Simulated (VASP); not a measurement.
Set up this calculation in VASP 6.6.1, as the native input.

```
Task                   : relaxation of cell and atoms
Functional             : PBE
Potentials or basis    : VASP PAW PBE potentials, release 64 (Sn_d, Pb_d, O)
Cutoff                 : 600 eV
k mesh                 : 4 × 4 × 2
Occupations            : gaussian, width 0.1 eV
Spin                   : no spin polarisation
Dipole correction      : no
Further INCAR settings : ALGO = Normal; EDIFF = 1e-06; IBRION = 2; EDIFFG = -0.04; NSW = 90; ISIF = 3
```

The structure of Sn2PbO3 lies in POSCAR:

```
Sn2PbO3
1.0
    3.9131173400      0.0000000000      0.0000000000
    0.0000000000      3.9131173400      0.0000000000
    0.0000000000      0.0000000000     14.9320108600
Sn Pb O
4 2 6
Direct
    0.0000000000      0.0000000000      0.0795000000
    0.5000000000      0.5000000000      0.2538333300
    0.5000000000      0.5000000000      0.5871666700
    0.5000000000      0.5000000000      0.9205000000
    0.0000000000      0.0000000000      0.4128333300
    0.0000000000      0.0000000000      0.7461666700
    0.0000000000      0.5000000000      0.0000000000
    0.0000000000      0.5000000000      0.3333333300
    0.0000000000      0.5000000000      0.6666666700
    0.5000000000      0.0000000000      0.0000000000
    0.5000000000      0.0000000000      0.3333333300
    0.5000000000      0.0000000000      0.6666666700
```

One way to write it, as run:

INCAR

```
SYSTEM = Sn2PbO3
  ALGO = Normal
  EDIFF = 1E-6
  EDIFFG = -0.04
  ENCUT = 600
  GGA = PE
  IBRION = 2
  ISIF = 3
  ISMEAR = 0
  KPAR = 2
  LASPH = .True.
  LCHARG = .False.
  LREAL = .False.
  LWAVE = .False.
  NELM = 60
  NSW = 90
  PREC = Accurate
  SIGMA = 0.1
```

KPOINTS

```
k-points
0
Gamma
  4 4 2
  0 0 0
```

Potentials or basis: VASP PAW PBE potentials, release 64 (Sn_d, Pb_d, O).

Command:

```console
$ cat potpaw_PBE.64/Sn_d/POTCAR potpaw_PBE.64/Pb_d/POTCAR potpaw_PBE.64/O/POTCAR > POTCAR
$ mpirun -np 2 vasp_std > vasp.out
```

Results of the run:

The relaxed volume is 20.06 Å³/atom. The relaxed cell is a = 3.918 Å, b = 3.918 Å, c = 15.679 Å, α = 90.00°, β = 90.00°, γ = 90.00°. The space group after relaxing (to 0.1 Å) is P4mm (No. 99), the energy gained by relaxing is 22.8 meV/atom and the ionic steps are 17. The pressure after relaxing is 0.1 GPa and the largest force after relaxing is 0.037 eV/Å. The band gap on the k mesh is 0.86 eV (least direct gap 1.56 eV).

Caveat: spin-orbit coupling is left out, which moves the levels of the heavy elements.

Run time: 22 min on 2 MPI ranks on Intel(R) Xeon(R) Platinum 8488C (Sapphire Rapids), on a shared host, peak memory 0.48 GiB a rank.
